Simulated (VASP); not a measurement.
A run of VASP 6.6.1 is set up as follows.

Contents of INCAR:

```
SYSTEM = Ag
PREC = Accurate ; ENCUT = 520
EDIFF = 1E-8 ; ISMEAR = -1
SIGMA = 0.05 ; LREAL = .False.
LASPH = .True. ; NELM = 100
ALGO = Normal ; ISIF = 2
LWAVE = .False. ; LCHARG = .False.
GGA = PE ; LEFG = .True.
NBANDS = 18
```

KPOINTS

```
Automatic mesh
0
Gamma
  11 11 11
  0 0 0
```

File POSCAR:

```
Ag
1.0
    0.0000000000      3.1289444792      3.1289444792
    3.1289444792      0.0000000000      3.1289444792
    3.1289444792      3.1289444792      0.0000000000
Ag
2
Direct
    0.0000000000      0.0000000000      0.0000000000
    0.2500000000      0.2500000000      0.2500000000
```

Potentials or basis: VASP PAW PBE potentials, release 64 (Ag).

Run with:

```sh
$ cat potpaw_PBE.64/Ag/POTCAR > POTCAR
$ mpirun -np 1 vasp_std > vasp.out
```

Task: What does it give for the pressure?

Result: -0.6 GPa.

Task: What does it give for the band gap on the k mesh?

Result: Zero (bands 11 and 12 overlap by 0.49 eV).

Time and hardware: the VASP run behind this (2 atoms in its input) took 78 s (wall time) on one MPI rank of Intel Xeon 8259CL. The host was shared with other jobs, which can slow a run.
